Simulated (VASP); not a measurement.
Set up this calculation in VASP 6.6.1, as the native input.

```
Task                   : single point
Functional             : PBE
Potentials or basis    : VASP PAW PBE potentials, release 64 (Mn_sv, O_h)
Cutoff                 : 1340 eV
k mesh                 : 5 × 5 × 7
Occupations            : fermi-dirac, width 0.02 eV
Spin                   : no spin polarisation
Dipole correction      : no
Further INCAR settings : ALGO = Normal; EDIFF = 1e-06; NBANDS = 36
```

The structure of MnO2 lies in POSCAR:

```
MnO2
1.0
    4.3983000000      0.0000000000      0.0000000000
    0.0000000000      4.3983000000      0.0000000000
    0.0000000000      0.0000000000      2.8730000000
Mn O
2 4
Direct
    0.0000000000      0.0000000000      0.0000000000
    0.5000000000      0.5000000000      0.5000000000
    0.3051500000      0.3051500000      0.0000000000
    0.1948500000      0.8051500000      0.5000000000
    0.6948500000      0.6948500000      0.0000000000
    0.8051500000      0.1948500000      0.5000000000
```

One way to write it, as run:

INCAR

```
SYSTEM = MnO2
PREC = Accurate
ENCUT = 1340
EDIFF = 1E-6
ISMEAR = -1
SIGMA = 0.02
LREAL = .False.
LASPH = .True.
NELM = 120
ALGO = Normal
ISIF = 2
LWAVE = .False.
LCHARG = .False.
GGA = PE
NBANDS = 36
GGA_COMPAT = .False.
```

KPOINTS

```
Automatic mesh
0
Gamma
  5 5 7
  0 0 0
```

Potentials or basis: VASP PAW PBE potentials, release 64 (Mn_sv, O_h).

The run is started by

```sh
$ cat potpaw_PBE.64/Mn_sv/POTCAR potpaw_PBE.64/O_h/POTCAR > POTCAR
$ mpirun -np 1 vasp_std > vasp.out
```

It gave:

- Pressure: -7.2 GPa
- Largest force: 0.314 eV/Å
- Band gap on the k mesh: zero (bands 27 and 28 overlap by 0.75 eV)

Caveat: the stress differs along the axes, from -12 to -5 GPa; the run has no spin polarisation; semilocal functionals often make such compounds metallic where correlation or magnetic order opens a gap, which also shifts bond lengths.

Run time: 2.3 min on 1 thread of Intel(R) Xeon(R) 6975P-C (Granite Rapids), with other jobs on the host, peak memory 0.4 GiB.
